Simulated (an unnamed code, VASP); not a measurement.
# One calculation of Cr, two programs

```
CELL_PARAMETERS angstrom
2.01021 -3.40693 0.00000
2.01021 3.40693 0.00000
0.00000 0.00000 4.02577
ATOMIC_POSITIONS crystal
Cr 0.15250 0.84750 0.07850
Cr 0.65250 0.34750 0.42150
Cr 0.84750 0.15250 0.92150
Cr 0.34750 0.65250 0.57850
```

Alike in both runs: task relaxation of cell and atoms; functional PBEsol; k mesh 6 × 6 × 4; occupations gaussian, width 0.1 eV; no spin polarisation.

|  | VASP | unnamed code |
| --- | --- | --- |
| version | VASP 6.6.1 | unnamed code |
| potentials or method | VASP PAW PBE potentials, release 64 (Cr_pv), cutoff 600 eV | scalar-relativistic, plane waves, PAW |
| valence electrons in the cell | 48 | 56 |

VASP gave:

| Item | Value |
| --- | --- |
| gap on the k mesh at the Fermi level, each at its own relaxed structure (eV) | none |
| relaxed volume (Å³/atom) | 11.58 |
| relaxed cell length with the largest relative difference (Å) | 2.732 |

Problem. What did the unnamed code give for the same quantities?

Solution. gap on the k mesh at the Fermi level, each at its own relaxed structure (eV): none; relaxed volume (Å³/atom): 11.61; relaxed cell length with the largest relative difference (Å): 2.737.

VASP's potentials were made for PBE, not for PBEsol. A gap of «none» marks a metal or a gap that the smearing closes. VASP's potentials hold 48 valence electrons a cell and the unnamed code's 56, so a difference there can come from the potentials and not from the codes.

The k mesh is coarse, so the values compare programs but aren't converged. Noted on VASP's run: the volume moved by over 15 %.
